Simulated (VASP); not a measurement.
Input of a VASP 6.6.1 run:

The input POSCAR:

```
GaN
1.0
    2.2535006075     -2.2535006075      0.0000000000
    2.2535006075      0.0000000000     -2.2535006075
   11.6429362387      7.6995355256      7.6995355256
Ga N
6 6
Direct
    0.6302298600      0.6302298600      0.0624666667
   -0.5225201400     -0.5225201400      0.8958000000
    0.1996798600      0.1996798600      0.2291333333
    0.3385798600      0.3385798600      0.5624666667
   -0.2308701400     -0.2308701400      0.3958000000
   -0.0919701400     -0.0919701400      0.7291333333
    0.4114923600      0.4114923600      0.4374666667
    0.8420423600      0.8420423600      0.2708000000
   -0.0190576400     -0.0190576400      0.6041333333
    0.1198423600      0.1198423600      0.9374666667
   -0.4496076400     -0.4496076400      0.7708000000
    0.2725923600      0.2725923600      0.1041333333
```

The input INCAR.step1:

```
SYSTEM = GaN
PREC = Accurate
ENCUT = 520
ISMEAR = 0
SIGMA = 0.05
LREAL = .False.
LASPH = .True.
NELM = 60
NBANDS = 66
GGA = PE
ALGO = Normal
EDIFF = 1E-4
LWAVE = .True.
LCHARG = .False.
```

Contents of INCAR.step2:

```
SYSTEM = GaN
PREC = Accurate
ENCUT = 520
EDIFF = 1E-7
ISMEAR = 0
SIGMA = 0.05
LREAL = .False.
LASPH = .True.
NELM = 60
ALGO = Normal
ISIF = 2
LWAVE = .False.
LCHARG = .False.
METAGGA = R2SCAN
LMIXTAU = .True.
NBANDS = 66
ISTART = 1
```

The input KPOINTS:

```
Automatic mesh
0
Gamma
  10 10 2
  0 0 0
```

Potentials or basis: VASP PAW PBE potentials, release 64 (Ga_d, N).

Run with:

```sh
$ cat potpaw_PBE.64/Ga_d/POTCAR potpaw_PBE.64/N/POTCAR > POTCAR
$ cp INCAR.step1 INCAR
$ mpirun -np 1 vasp_std > vasp.out
$ cp INCAR.step2 INCAR
$ mpirun -np 1 vasp_std > vasp.out
```

Task: Predict the pressure.

Result: -1.5 GPa.

Task: Estimate the band gap on the k mesh.

Result: 1.67 eV, direct.

Task: Estimate the largest force.

Result: 0.804 eV/Å.

Forces in eV/Å, atoms in the order of the input:
```
Ga  -0.486 -0.152 -0.152
Ga  -0.434 -0.030 -0.030
Ga   0.164  0.103  0.103
Ga   0.099  0.098  0.098
Ga   0.090  0.093  0.093
Ga   0.106  0.108  0.108
N   -0.098 -0.101 -0.101
N   -0.085 -0.086 -0.086
N   -0.098 -0.102 -0.102
N    0.626  0.356  0.356
N   -0.111 -0.157 -0.157
N    0.227 -0.131 -0.131
```

Caveat: the PAW data sets were made with another functional, which shifts forces and pressure a little. r2SCAN opens gaps a little over a GGA but as a rule still falls short of measured ones.

Time and hardware: the r2SCAN single point behind this (12 atoms in its input) needed 21 min of wall time on one MPI rank of Intel Xeon 6975P-C (Granite Rapids). The host was shared with other jobs, which can slow a run.
